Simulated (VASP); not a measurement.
# Ti (P6_3/mmc) in VASP: single point with PBE

Aim: the single point of Ti with PBE.

Everything below comes from runs of VASP 6.6.1. Logs are shortened: lines on timing, memory, paths and dates and some standing lists are left out, and cuts for length are marked.

### 1 The cell of the first run

It takes space group P6_3/mmc (No. 194, hexagonal). Conventional cell: a = 3.012 Å, b = 3.012 Å, c = 9.614 Å, α = 90.00°, β = 90.00°, γ = 120.00°. Ti (site symmetry -3m) has 12 Ti at 2.97 to 3.01 Å within 3.9 Å. Within 3.9 Å of Ti (site symmetry -6m2) lie 12 Ti at 2.97 to 3.01 Å.

### 2 Single point, PBE, collinear spin (18.88 Å³/atom)

INCAR

```
PREC     = Accurate       # precision mode
ENCUT    = 520            # plane-wave cutoff, eV
EDIFF    = 1E-7           # SCF threshold, eV
ISMEAR   = -1             # smearing method
SIGMA    = 0.05           # smearing width, eV
LREAL    = F              # projectors in reciprocal space
LASPH    = T              # aspherical terms in the spheres
NELM     = 150            # most SCF steps
ALGO     = Normal         # electronic algorithm
ISIF     = 2              # what is computed and relaxed
LWAVE    = F              # write WAVECAR
LCHARG   = F              # write CHGCAR
ISPIN    = 2              # spin polarisation
MAGMOM   = 1 1 1 1        # initial moments
LORBIT   = 11             # projections on sites
LMAXMIX  = 4              # l up to which the mixer works
GGA      = PE             # functional
NBANDS   = 36             # bands
```

KPOINTS

```
Automatic mesh
0
Gamma
  14 14 4
```

POSCAR

```
Ti
1.0
    3.0115872858      0.0000000000      0.0000000000
   -1.5057936429      2.6081110952      0.0000000000
    0.0000000000      0.0000000000      9.6141259783
Ti
4
Direct
    1.0000000000      1.0000000000      1.0000000000
    1.0000000000      1.0000000000      0.5000000000
    0.3333333333      0.6666666667      0.2500000000
    0.6666666667      0.3333333333      0.7500000000
```

Potentials or basis: VASP PAW PBE potentials, release 64 (Ti_sv).

Command:

```
$ cat potpaw_PBE.64/Ti_sv/POTCAR > POTCAR
$ mpirun -np 1 vasp_std > vasp.out
```

OUTCAR:

```text
PREC = Accurate
   ENCUT = 520
   EDIFF = 1E-7
   ISMEAR = -1
   LREAL = F
   LASPH = T
   NELM = 150
   ISIF = 2
   ISPIN = 2
   LORBIT = 11
   GGA = PE

 ion  position               nearest neighbor table
   1  0.000  0.000  0.000-
   2  0.000  0.000  0.500-
   3  0.333  0.667  0.250-
   4  0.667  0.333  0.750-

  LATTYP: Found a hexagonal cell.
 ALAT       =     3.0115872858
 C/A-ratio  =     3.1923783261

  Lattice vectors:

 A1 = (   3.0115872858,   0.0000000000,   0.0000000000)
 A2 = (  -1.5057936429,   2.6081110952,   0.0000000000)
 A3 = (   0.0000000000,   0.0000000000,   9.6141259783)

Analysis of symmetry for initial positions (statically):
=====================================================================
 Subroutine PRICEL returns:
 Original cell was already a primitive cell.

 Routine SETGRP: Setting up the symmetry group for a
 hexagonal supercell.

 Subroutine GETGRP returns: Found 24 space group operations
 (whereof 12 operations were pure point group operations)
 out of a pool of 24 trial point group operations.

The static configuration has the point symmetry D_3d.
 The point group associated with its full space group is D_6h.

Analysis of symmetry for dynamics (positions and initial velocities):
=====================================================================
 Subroutine PRICEL returns:
 Original cell was already a primitive cell.

 Routine SETGRP: Setting up the symmetry group for a
 hexagonal supercell.

 Subroutine GETGRP returns: Found 24 space group operations
 (whereof 12 operations were pure point group operations)
 out of a pool of 24 trial point group operations.

The dynamic configuration has the point symmetry D_3d.
 The point group associated with its full space group is D_6h.

Analysis of structural, dynamic, and magnetic symmetry:
=====================================================================
 Subroutine PRICEL returns:
 Original cell was already a primitive cell.

 Routine SETGRP: Setting up the symmetry group for a
 hexagonal supercell.

 Subroutine GETGRP returns: Found 24 space group operations
 (whereof 12 operations were pure point group operations)
 out of a pool of 24 trial point group operations.

The overall configuration has the point symmetry D_3d.
 The point group associated with its full space group is D_6h.

 Subroutine INISYM returns: Found 24 space group operations
 (whereof 12 operations are pure point group operations),
 and found     1 'primitive' translations

----------------------------------------------------------------------------------------

                                     Primitive cell

  volume of cell :      75.5147

  direct lattice vectors                    reciprocal lattice vectors
     3.011587286  0.000000000  0.000000000     0.332050811  0.191709625  0.000000000
    -1.505793643  2.608111095  0.000000000     0.000000000  0.383419250  0.000000000
     0.000000000  0.000000000  9.614125978     0.000000000  0.000000000  0.104013615

  length of vectors
     3.011587286  3.011587286  9.614125978     0.383419250  0.383419250  0.104013615

  position of ions in fractional coordinates (direct lattice)
     0.000000000  0.000000000  0.000000000
     0.000000000  0.000000000  0.500000000
     0.333333333  0.666666667  0.250000000
     0.666666667  0.333333333  0.750000000

  ion indices of the primitive-cell ions
   primitive index   ion index
                 1           1
                 2           2
                 3           3
                 4           4

----------------------------------------------------------------------------------------

 KPOINTS: Automatic mesh

Automatic generation of k-mesh.
 Grid dimensions read from file:
 generate k-points for:   14   14    4

 Generating k-lattice:

  Cartesian coordinates                     Fractional coordinates (reciprocal lattice)
     0.023717915  0.013693545  0.000000000     0.071428571  0.000000000  0.000000000
     0.000000000  0.027387089  0.000000000     0.000000000  0.071428571  0.000000000
     0.000000000  0.000000000  0.026003404     0.000000000  0.000000000  0.250000000

  Length of vectors
     0.027387089  0.027387089  0.026003404

  Shift w.r.t. Gamma in fractional coordinates (k-lattice)
     0.000000000  0.000000000  0.000000000

 Subroutine IBZKPT returns following result:
 ===========================================

 Found     72 irreducible k-points:

 Following reciprocal coordinates:
            Coordinates               Weight
  0.000000  0.000000  0.000000      1.000000
  0.071429 -0.000000  0.000000      6.000000
  0.142857 -0.000000  0.000000      6.000000
  0.214286 -0.000000  0.000000      6.000000
  0.285714 -0.000000  0.000000      6.000000
  0.357143  0.000000  0.000000      6.000000
[... 16 lines left out ...]
  0.285714  0.285714  0.000000      6.000000
  0.357143  0.285714  0.000000      6.000000
 [... further k-points ...]
   k-points           NKPTS =     72   k-points in BZ     NKDIM =     72   number of bands    NBANDS=     36
   number of dos      NEDOS =    301   number of ions     NIONS =      4
   total plane-waves  NPLWV =  41472
   dimension x,y,z NGX =    24 NGY =   24 NGZ =   72
   dimension x,y,z NGXF=    48 NGYF=   48 NGZF=  144
   ions per type =               4
   NGX,Y,Z   is equivalent  to a cutoff of  13.25, 13.25, 12.45 a.u.
   NGXF,Y,Z  is equivalent  to a cutoff of  26.50, 26.50, 24.90 a.u.
 SYSTEM =  unknown system
   PREC   = accura    normal or accurate (medium, high low for compatibility)
   ISTART =      0    job   : 0-new  1-cont  2-samecut
   ICHARG =      2    charge: 1-file 2-atom 10-const
   ISPIN  =      2    spin polarized calculation?
   LNONCOLLINEAR =      F non collinear calculations
   LSORBIT =      F    spin-orbit coupling
   LASPH  =      T    aspherical Exc in radial PAW
   ENCUT  =  520.0 eV  38.22 Ry    6.18 a.u.   5.60  5.60 17.88*2*pi/ulx,y,z
   NELM   =    150;   NELMIN=  2; NELMDL= -5     # of ELM steps
   EDIFF  = 0.1E-06   stopping-criterion for ELM
   LREAL  =      F    real-space projection
   EDIFFG = 0.1E-05   stopping-criterion for IOM
   NSW    =      0    number of steps for IOM
   IBRION =     -1    ionic relax: 0-MD 1-quasi-New 2-CG
   NFREE  =      0    steps in history (QN), initial steepest desc. (CG)
   ISIF   =      2    stress and relaxation
   ISYM   =      2    0-nonsym 1-usesym 2-fastsym
   POTIM  = 0.5000    time-step for ionic-motion
   TEBEG  =    0.0;   TEEND  =   0.0 temperature during run
   PSTRESS=    0.0 pullay stress
   NELECT =      48.0000    total number of electrons
   NUPDOWN=      -1.0000    fix difference up-down
   EMIN   =  10.00;   EMAX   =-10.00  energy-range for DOS
   EFERMI =   0.00;   METHOD = LEGACY
   ISMEAR =    -1;   SIGMA  =   0.05  broadening in eV -4-tet -1-fermi 0-gaus
   EFERMI_NEDOS =   21; number of points for ismear=-14 and -15
   IALGO  =     38    algorithm
   IMIX   =      4    mixing-type and parameters
     AMIX     =   0.40;   BMIX     =  1.00
     AMIX_MAG =   1.60;   BMIX_MAG =  1.00
  volume/ion in A,a.u.               =      18.88       127.40
  Fermi-wavevector in a.u.,A,eV,Ry     =   1.407596  2.659971 26.957596  1.981327
  Thomas-Fermi vector in A             =   2.529839
   LORBIT       =     11    0 simple, 1 ext, 2 COOP (PROOUT), +10 PAW based schemes
   GGA     = PE    functional components
   LHFCALC =     F    Hartree Fock is set to
   AEXX    =    0.0000 exact exchange contribution
   IVDW    =     0    specifies the selected vdW correction
   LEPSILON=     F    determine dielectric tensor
   LRPA    =     F    only Hartree local field effects (RPA)
 spin polarized calculation
  energy-cutoff  :      520.00
  volume of cell :       75.51
 maximum number of plane-waves:      2064
 NGX is ok and might be reduce to    24

 number of electron      48.0000000 magnetization       0.0002456

 number of electron      48.0000000 magnetization      -0.0001581

 Free energy of the ion-electron system (eV)
  ---------------------------------------------------
  ext. energy  EPLUGINS =         0.00000000
  ---------------------------------------------------
  free energy    TOTEN  =       -31.05412846 eV

  energy without entropy =      -31.00117915  energy(sigma->0) =      -31.02765381

 E-fermi :   7.4079     XC(G=0): -11.1138

 val. band max:        7.4054224646   @ k =   0.0000   0.0000   0.2500
 cond. band min:       7.4089551791   @ k =   0.4286   0.1429   0.2500
 fundamental gap:      0.0035327145
 Fermi energy:         7.4079375328

 spin component 1

 k-point     1 :       0.0000    0.0000    0.0000
  band No.  band energies     occupation
      1     -49.5294      1.00000
      2     -49.4902      1.00000
      3     -49.4736      1.00000
      4     -49.4339      1.00000
      5     -26.0035      1.00000
      6     -25.7603      1.00000
[... 28 lines left out ...]
     35       9.6188      0.00000
     36       9.6188      0.00000

 k-point     2 :       0.0714   -0.0000    0.0000
  band No.  band energies     occupation
      1     -49.5258      1.00000
      2     -49.4876      1.00000
      3     -49.4711      1.00000
      4     -49.4324      1.00000
      5     -25.9951      1.00000
      6     -25.7632      1.00000
[... 28 lines left out ...]
     35       9.6757      0.00000
     36       9.7388      0.00000
[... 817 lines left out ...]
     35      10.4734      0.00000
     36      10.5074      0.00000

 k-point    24 :       0.3571    0.2857    0.0000
  band No.  band energies     occupation
      1     -49.4328      1.00000
      2     -49.4319      1.00000
      3     -49.4155      1.00000
      4     -49.4147      1.00000
      5     -25.9040      1.00000
      6     -25.8386      1.00000
[... 28 lines left out ...]
     35      10.3578      0.00000
     36      10.3801      0.00000

 [... further k-points ...]

 spin component 2

 k-point     1 :       0.0000    0.0000    0.0000
  band No.  band energies     occupation
      1     -49.5295      1.00000
      2     -49.4905      1.00000
      3     -49.4734      1.00000
      4     -49.4339      1.00000
      5     -26.0035      1.00000
      6     -25.7601      1.00000
[... 28 lines left out ...]
     35       9.6186      0.00000
     36       9.6186      0.00000

 k-point     2 :       0.0714   -0.0000    0.0000
  band No.  band energies     occupation
      1     -49.5259      1.00000
      2     -49.4879      1.00000
      3     -49.4708      1.00000
      4     -49.4324      1.00000
      5     -25.9951      1.00000
      6     -25.7630      1.00000
[... 28 lines left out ...]
     35       9.6756      0.00000
     36       9.7387      0.00000
[... 817 lines left out ...]
     35      10.4735      0.00000
     36      10.5074      0.00000

 k-point    24 :       0.3571    0.2857    0.0000
  band No.  band energies     occupation
      1     -49.4330      1.00000
      2     -49.4322      1.00000
      3     -49.4153      1.00000
      4     -49.4145      1.00000
      5     -25.9041      1.00000
      6     -25.8385      1.00000
[... 28 lines left out ...]
     35      10.3580      0.00000
     36      10.3800      0.00000

 [... further k-points ...]

------------------------ aborting loop because EDIFF is reached ----------------------------------------

  FORCE on cell =-STRESS in cart. coord.  units (eV):
  Direction    XX          YY          ZZ          XY          YZ          ZX
  --------------------------------------------------------------------------------------
  -------------------------------------------------------------------------------------
  Total       -3.5824305     -3.5824305     -3.5603263     -0.0000000      0.0000000     -0.0000000
  in kB      -76.0075972    -76.0075972    -75.5386171     -0.0000000      0.0000000     -0.0000000
  external PRESSURE =     -75.8512705 kB  Pullay stress =       0.0000000 kB

 VOLUME and BASIS-vectors are now :
 -----------------------------------------------------------------------------
  energy-cutoff  :      520.00
  volume of cell :       75.51
      direct lattice vectors                 reciprocal lattice vectors
     3.011587286  0.000000000  0.000000000     0.332050811  0.191709625  0.000000000
    -1.505793643  2.608111095  0.000000000     0.000000000  0.383419250  0.000000000
     0.000000000  0.000000000  9.614125978     0.000000000  0.000000000  0.104013615

 POSITION                                       TOTAL-FORCE (eV/Angst)
 -----------------------------------------------------------------------------------
      0.00000      0.00000      0.00000         0.000000      0.000000      0.000000
      0.00000      0.00000      4.80706         0.000000      0.000000      0.000000
     -0.00000      1.73874      2.40353        -0.000000      0.000000     -0.000000
      1.50579      0.86937      7.21059         0.000000     -0.000000      0.000000
 -----------------------------------------------------------------------------------
    total drift:                               -0.000000      0.000000      0.000000

  FREE ENERGIE OF THE ION-ELECTRON SYSTEM (eV)
  ---------------------------------------------------
  free  energy   TOTEN  =       -31.0541284611 eV

  energy  without entropy=      -31.0011791524  energy(sigma->0) =      -31.02765381

 total charge

# of ion       s       p       d       tot
------------------------------------------
    1        2.232   6.105   1.820  10.158
    2        2.232   6.105   1.820  10.158
    3        2.232   6.109   1.820  10.162
    4        2.232   6.109   1.820  10.162
--------------------------------------------------
tot          8.929  24.429   7.281  40.639

 magnetization (x)

# of ion       s       p       d       tot
------------------------------------------
    1        0.000   0.000   0.000   0.000
    2        0.000   0.000   0.000   0.000
    3       -0.000  -0.000  -0.000  -0.000
    4       -0.000  -0.000  -0.000  -0.000
--------------------------------------------------
tot          0.000  -0.000  -0.000  -0.000
```

Wall time 7.4 min (1 thread of Intel Xeon (Emerald Rapids), shared host); peak memory 0.4 GiB.

Results:

| Item | Value |
| --- | --- |
| Free energy | -31.0541 eV |
| Pressure | -7.6 GPa |
| Band gap on the k mesh | zero (filled and empty bands overlap) |
| Net moment | 0.00 μB per cell |
| Valence electrons inside the program's atomic spheres | Ti 10.16 |

Levels at points of the mesh, in eV from the Fermi level:
Spin up:
| k point | band 22 | band 23 | band 24 | band 25 | band 26 | band 27 |
| --- | --- | --- | --- | --- | --- | --- |
| (0.00, 0.00, 0.00) | 0.13 | 0.59 | 0.62 | 0.62 | 0.68 | 0.68 |
| (0.50, 0.00, 0.00) | -1.08 | -0.95 | -0.17 | 0.10 | 0.56 | 1.00 |
| (0.00, 0.00, 0.50) | 0.10 | 0.61 | 0.61 | 0.74 | 0.74 | 0.74 |
| (0.50, 0.00, 0.50) | -1.32 | -0.27 | -0.27 | 0.63 | 0.63 | 0.86 |
Spin down:
| k point | band 21 | band 22 | band 23 | band 24 | band 25 | band 26 | band 27 | band 28 |
| --- | --- | --- | --- | --- | --- | --- | --- | --- |
| (0.00, 0.00, 0.00) | 0.11 | 0.13 | 0.59 | 0.62 | 0.62 | 0.68 | 0.68 | 0.87 |
| (0.50, 0.00, 0.00) | -1.22 | -1.08 | -0.95 | -0.17 | 0.10 | 0.56 | 1.00 | 1.20 |
| (0.00, 0.00, 0.50) | 0.10 | 0.10 | 0.61 | 0.61 | 0.74 | 0.74 | 0.74 | 0.74 |
| (0.50, 0.00, 0.50) | -1.32 | -1.32 | -0.27 | -0.27 | 0.63 | 0.63 | 0.86 | 0.86 |

Caveat: the cell stands under tension.
